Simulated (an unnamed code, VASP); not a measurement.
One calculation of LaNb2F3, two programs

INCAR

```
  PREC = Accurate
  ENCUT = 520
  EDIFF = 1E-6
  ISMEAR = 0
  SIGMA = 0.1
  LREAL = F
  LASPH = T
  NELM = 150
  ALGO = Normal
  ISIF = 2
  LWAVE = F
  LCHARG = F
  ISPIN = 2
  MAGMOM = 0.36 0.09 0.09 0 0.01 0.01
  LORBIT = 11
  LMAXMIX = 6
  GGA = PE
  NBANDS = 42
```

Contents of KPOINTS:

```
regular mesh
0
Gamma
  6 6 2
```

The input POSCAR:

```
LaNb2F3
1.0
    3.2300112600      0.0000000000      0.0000000000
    0.0000000000      3.2300112600      0.0000000000
    0.0000000000      0.0000000000     10.7973059500
La Nb F
1 2 3
Direct
    0.5000000000      0.5000000000      0.5000000000
    0.5000000000      0.5000000000      0.8473602500
    0.5000000000      0.5000000000      0.1526397500
    0.0000000000      0.0000000000      0.0000000000
    0.0000000000      0.0000000000      0.7145522800
    0.0000000000      0.0000000000      0.2854477200
```

Input for the unnamed code:

```yaml
crystal:
  lattice:
    - [3.23001126, 0.0, 0.0]
    - [0.0, 3.23001126, 0.0]
    - [0.0, 0.0, 10.79730595]
  atoms:
    - { symbol: La, position: [0.5, 0.5, 0.5] }
    - { symbol: Nb, position: [0.5, 0.5, 0.84736025] }
    - { symbol: Nb, position: [0.5, 0.5, 0.15263975] }
    - { symbol: F, position: [0.0, 0.0, 0.0] }
    - { symbol: F, position: [0.0, 0.0, 0.71455228] }
    - { symbol: F, position: [0.0, 0.0, 0.28544772] }
basis:
  ecutwfc: 420
kpoints:
  mp_grid: { grid: [6, 6, 2] }
hamiltonian:
  xc: pbe
scf:
  occupations: { method: gaussian, width: 0.1 }
  lower_state_search: "off"
output:
  forces: true
  stress: true
  eigenvalues: true
  populations: true
magnetization:
  spin_polarized: true
```

Change from the starting cell: species swapped into the MgSc3Ru2 type (P4/mmm, No. 123).

Alike in both runs: task single point; functional PBE; k mesh 6 × 6 × 2; occupations gaussian, width 0.1 eV; collinear spin.

|  | VASP | unnamed code |
| --- | --- | --- |
| version | VASP 6.6.1 | unnamed code |
| potentials or method | VASP PAW PBE potentials, release 64 (La, Nb_sv, F) | scalar-relativistic, plane waves, PAW |
| plane-wave cutoff (eV) | 520 | 420 |
| valence electrons in the cell | 58 | 58 |

|  | VASP | unnamed code | unnamed code less VASP |
| --- | --- | --- | --- |
| gap on the k mesh at the Fermi level (eV) | none | none | - |
| pressure (GPa) | -12.1 | -11.8 | +0.36 |
| traceless stress, the component that is largest in VASP (GPa) | -0.46 | -0.28 | +0.177 |
| rms of the force components (eV/Å) | 0.351 | 0.364 | +0.0122 |
| net moment per atom (μB) | 0.00 | 0.14 | +0.140 |
| size of the moment on the site where the two differ most (μB) | 0.00 | 0.33 | +0.326 |

The net moments are unlike, so the other rows may belong to different states. Site moments also hang on the region over which each program counts them. Atom by atom the forces differ by 0.014 eV/Å (rms over components). A gap of «none» marks a metal or a gap that the smearing closes. The unnamed code's warnings: no starting moments.

Neither program's run includes spin-orbit coupling.

Cost of the runs:

|  | unnamed code | VASP |
| --- | --- | --- |
| wall time | 25 s | not given |
| run on | 1 thread | 1 core |
| processor | Intel Xeon 6975P-C (Granite Rapids) | Intel Xeon 8259CL |
| launch command | `dft run input.yaml --threads 1 --pin off --max-ram 2560MiB --backend cpu --events-out ev --progress --plain --runs-dir out` | `mpirun -np 1 vasp_std > vasp.out` |

Each time is that of a single run on a host shared with other jobs, which can slow it. A time includes anything else that the run computed. The unnamed code was a development build. These times show the scale of the cost.
